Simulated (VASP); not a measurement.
# LaP (Fm-3m) in VASP: a series of runs

Runs on LaP. Level: LDA. Tasks: single point.

All numbers are computed with VASP 6.6.1; they aren't measurements. Logs are shortened: lines on timing, memory, paths and dates and some standing lists are left out, and cuts for length are marked.

### 1 The cell of the first run

The structure is cubic, space group Fm-3m (No. 225). The conventional cell has a = 5.491 Å, b = 5.491 Å, c = 5.491 Å, α = 90.00°, β = 90.00°, γ = 90.00°. Within 3.6 Å of La (site symmetry m-3m) lie 6 P at 2.75 Å. P (site symmetry m-3m) has 6 La at 2.75 Å within 3.6 Å.

### 2 Single point, LDA

The input, INCAR:

```
SYSTEM = LaP
PREC = Accurate ; ENCUT = 500
EDIFF = 1E-6 ; ISMEAR = 0
SIGMA = 0.1 ; LREAL = .False.
LASPH = .True. ; NELM = 200
ALGO = Normal ; ISIF = 2
LWAVE = .False. ; LCHARG = .False.
NBANDS = 15 ; GGA_COMPAT = .False.
LMAXMIX = 6
```

The input, KPOINTS:

```
regular mesh
0
Gamma
  14 14 14
  0 0 0
```

The input, POSCAR:

```
LaP
1.0
    0.0000000000      2.7452884453      2.7452884453
    2.7452884453      0.0000000000      2.7452884453
    2.7452884453      2.7452884453      0.0000000000
La P
1 1
Direct
    0.0000000000      0.0000000000      0.0000000000
    0.5000000000      0.5000000000      0.5000000000
```

Potentials or basis: VASP PAW LDA potentials, release 64 (La, P).

Run with:

```bash
> cat potpaw_LDA.64/La/POTCAR potpaw_LDA.64/P/POTCAR > POTCAR
> mpirun -np 1 vasp_std > vasp.out
```

OUTCAR:

```text
SYSTEM = LaP
   PREC = Accurate
   ENCUT = 500
   EDIFF = 1E-6
   ISMEAR = 0
   LREAL = .False.
   LASPH = .True.
   NELM = 200
   ISIF = 2

 ion  position               nearest neighbor table
   1  0.000  0.000  0.000-   2 2.75   2 2.75   2 2.75   2 2.75   2 2.75   2 2.75
   2  0.500  0.500  0.500-   1 2.75   1 2.75   1 2.75   1 2.75   1 2.75   1 2.75

  LATTYP: Found a face centered cubic cell.
 ALAT       =     5.4905768906

  Lattice vectors:

 A1 = (   0.0000000000,   2.7452884453,   2.7452884453)
 A2 = (   2.7452884453,   0.0000000000,   2.7452884453)
 A3 = (   2.7452884453,   2.7452884453,   0.0000000000)

Analysis of symmetry for initial positions (statically):
=====================================================================
 Subroutine PRICEL returns:
 Original cell was already a primitive cell.

 Routine SETGRP: Setting up the symmetry group for a
 face centered cubic supercell.

 Subroutine GETGRP returns: Found 48 space group operations
 (whereof 48 operations were pure point group operations)
 out of a pool of 48 trial point group operations.

The static configuration has the point symmetry O_h .

Analysis of symmetry for dynamics (positions and initial velocities):
=====================================================================
 Subroutine PRICEL returns:
 Original cell was already a primitive cell.

 Routine SETGRP: Setting up the symmetry group for a
 face centered cubic supercell.

 Subroutine GETGRP returns: Found 48 space group operations
 (whereof 48 operations were pure point group operations)
 out of a pool of 48 trial point group operations.

The dynamic configuration has the point symmetry O_h .

 Subroutine INISYM returns: Found 48 space group operations
 (whereof 48 operations are pure point group operations),
 and found     1 'primitive' translations

----------------------------------------------------------------------------------------

                                     Primitive cell

  volume of cell :      41.3803

  direct lattice vectors                    reciprocal lattice vectors
     0.000000000  2.745288445  2.745288445    -0.182130224  0.182130224  0.182130224
     2.745288445  0.000000000  2.745288445     0.182130224 -0.182130224  0.182130224
     2.745288445  2.745288445  0.000000000     0.182130224  0.182130224 -0.182130224

  length of vectors
     3.882424152  3.882424152  3.882424152     0.315458802  0.315458802  0.315458802

  position of ions in fractional coordinates (direct lattice)
     0.000000000  0.000000000  0.000000000
     0.500000000  0.500000000  0.500000000

  ion indices of the primitive-cell ions
   primitive index   ion index
                 1           1
[... 87 lines left out ...]
   EFERMI =   0.00;   METHOD = LEGACY
   ISMEAR =     0;   SIGMA  =   0.10  broadening in eV -4-tet -1-fermi 0-gaus
   EFERMI_NEDOS =   21; number of points for ismear=-14 and -15
   IALGO  =     38    algorithm
   IMIX   =      4    mixing-type and parameters
     AMIX     =   0.40;   BMIX     =  1.00
     AMIX_MAG =   1.60;   BMIX_MAG =  1.00
  volume/ion in A,a.u.               =      20.69       139.62
  Fermi-wavevector in a.u.,A,eV,Ry     =   1.192661  2.253802 19.353459  1.422439
  Thomas-Fermi vector in A             =   2.328693
   LORBIT       =      0    0 simple, 1 ext, 2 COOP (PROOUT), +10 PAW based schemes
   GGA     = CA    functional components
   LHFCALC =     F    Hartree Fock is set to
   AEXX    =    0.0000 exact exchange contribution
   IVDW    =     0    specifies the selected vdW correction
   LEPSILON=     F    determine dielectric tensor
   LRPA    =     F    only Hartree local field effects (RPA)
 non-spin polarized calculation
 Gauss-broadening in eV      SIGMA  =   0.10
  energy-cutoff  :      500.00
  volume of cell :       41.38
 maximum number of plane-waves:      1067
   NGX = 15   NGY = 15   NGZ = 15

 number of electron      15.9999999 magnetization

 Free energy of the ion-electron system (eV)
  ---------------------------------------------------
  ext. energy  EPLUGINS =         0.00000000
  ---------------------------------------------------
  free energy    TOTEN  =       -13.85621573 eV

  energy without entropy =      -13.85432241  energy(sigma->0) =      -13.85526907

 E-fermi :   9.3586     XC(G=0): -11.1484

 val. band max:        9.3486890862   @ k =   0.5000   0.4286   0.0000
 cond. band min:       9.3783939858   @ k =   0.3571   0.2857   0.0000
 fundamental gap:      0.0297048996
 Fermi energy:         9.3585904609

 k-point     1 :       0.0000    0.0000    0.0000
  band No.  band energies     occupation
      1     -21.5555      2.00000
      2      -4.9924      2.00000
      3      -4.9924      2.00000
      4      -4.9924      2.00000
      5      -0.4127      2.00000
      6       9.3295      1.31906
      7       9.3295      1.31906
      8       9.3295      1.31905
      9      10.7644      0.00000
     10      10.7644      0.00000
     11      10.7644      0.00000
     12      12.0407      0.00000
     13      12.0407      0.00000
     14      12.4332      0.00000
[... 401 lines left out ...]
      2      -6.0303      2.00000
      3      -5.1856      2.00000
      4      -5.1550      2.00000
      5       0.9409      2.00000
      6       6.7350      2.00000
      7       8.2395      2.00000
      8       8.4367      2.00000
      9      10.1430      0.00000
     10      12.2970      0.00000
     11      12.4170      0.00000
     12      12.8570      0.00000
     13      13.1406      0.00000
     14      13.2789      0.00000
     15      13.6147      0.00000

 [... further k-points ...]

------------------------ aborting loop because EDIFF is reached ----------------------------------------

  FORCE on cell =-STRESS in cart. coord.  units (eV):
  Direction    XX          YY          ZZ          XY          YZ          ZX
  --------------------------------------------------------------------------------------
  -------------------------------------------------------------------------------------
  Total        7.7407118      7.7407118      7.7407118      0.0000000     -0.0000000      0.0000000
  in kB      299.7074503    299.7074503    299.7074503      0.0000000     -0.0000000      0.0000000
  external PRESSURE =     299.7074503 kB  Pullay stress =       0.0000000 kB

 VOLUME and BASIS-vectors are now :
 -----------------------------------------------------------------------------
  energy-cutoff  :      500.00
  volume of cell :       41.38
      direct lattice vectors                 reciprocal lattice vectors
     0.000000000  2.745288445  2.745288445    -0.182130224  0.182130224  0.182130224
     2.745288445  0.000000000  2.745288445     0.182130224 -0.182130224  0.182130224
     2.745288445  2.745288445  0.000000000     0.182130224  0.182130224 -0.182130224

 POSITION                                       TOTAL-FORCE (eV/Angst)
 -----------------------------------------------------------------------------------
      0.00000      0.00000      0.00000         0.000000     -0.000000      0.000000
      2.74529      2.74529      2.74529        -0.000000      0.000000     -0.000000
 -----------------------------------------------------------------------------------
    total drift:                                0.000000      0.000000      0.000000

  FREE ENERGIE OF THE ION-ELECTRON SYSTEM (eV)
  ---------------------------------------------------
  free  energy   TOTEN  =       -13.8562157289 eV

  energy  without entropy=      -13.8543224137  energy(sigma->0) =      -13.85526907
```

stdout:

```text
POSCAR found type information on POSCAR LaP
 POSCAR found :  2 types and       2 ions
 scaLAPACK will be used
 LDA part: xc-table for (Slater(with rela. corr.)+CA(PZ))
 , standard interpolation
 POSCAR, INCAR and KPOINTS ok, starting setup
 FFT: planning ... GRIDC
 FFT: planning ... GRID_SOFT
 FFT: planning ... GRID
 WAVECAR not read
 entering main loop
```

It took 50 s on 1 thread of Intel Xeon (Emerald Rapids), shared host; peak memory 0.21 GiB.

Results:

| Property | Result |
| --- | --- |
| Free energy | -13.8562 eV |
| Pressure | 30.0 GPa |
| Band gap on the k mesh | zero (bands 8 and 9 overlap by 0.39 eV) |

Caveat: the cell stands under pressure; semilocal functionals underestimate gaps, and a narrow one can read as zero; spin-orbit coupling is left out, which moves the levels of the heavy elements.

### 3 Single point, LDA

This run uses another cell than the first one, of 23.28 Å³/atom.

The input, INCAR:

```
SYSTEM = LaP
ALGO = Normal
EDIFF = 1E-6
ENCUT = 500
GGA = CA
GGA_COMPAT = .FALSE.
ISIF = 2
ISMEAR = 0
LASPH = .TRUE.
LCHARG = .FALSE.
LMAXMIX = 6
LREAL = .FALSE.
LWAVE = .FALSE.
NBANDS = 15
NELM = 200
PREC = Accurate
SIGMA = 0.1
```

The input, KPOINTS:

```
k-points
0
G
  14 14 14
  0 0 0
```

The input, POSCAR:

```
LaP
1.0
    0.0000000000      2.8554867412      2.8554867412
    2.8554867412      0.0000000000      2.8554867412
    2.8554867412      2.8554867412      0.0000000000
La P
1 1
Direct
    0.0000000000      0.0000000000      0.0000000000
    0.5000000000      0.5000000000      0.5000000000
```

Potentials or basis: VASP PAW LDA potentials, release 64 (La, P).

Run with:

```bash
> cat potpaw_LDA.64/La/POTCAR potpaw_LDA.64/P/POTCAR > POTCAR
> mpirun -np 1 vasp_std > vasp.out
```

It took 62 s on 1 thread of Intel Xeon 8481C, shared host; peak memory 0.22 GiB.

Results (log left out):

* Free energy: -14.5116 eV
* Pressure: 12.0 GPa
* Band gap on the k mesh: zero (bands 8 and 9 overlap by 0.17 eV)

Levels at points of the mesh, in eV from the Fermi level:
```
           k point  band 6  band 7  band 8  band 9  band 10  band 11
(0.00, 0.00, 0.00)    0.06    0.06    0.06    1.61     1.61     1.61
(0.50, 0.00, 0.00)   -3.51   -2.07   -2.07    2.70     3.12     3.12
(0.50, 0.50, 0.00)   -0.63   -0.48    0.05    0.05     3.35     3.40
```

Caveat: the cell stands under pressure; semilocal functionals underestimate gaps, and a narrow one can read as zero; spin-orbit coupling is left out, which moves the levels of the heavy elements.

The gap in the log of VASP goes by the Fermi energy; the results here count the filled bands.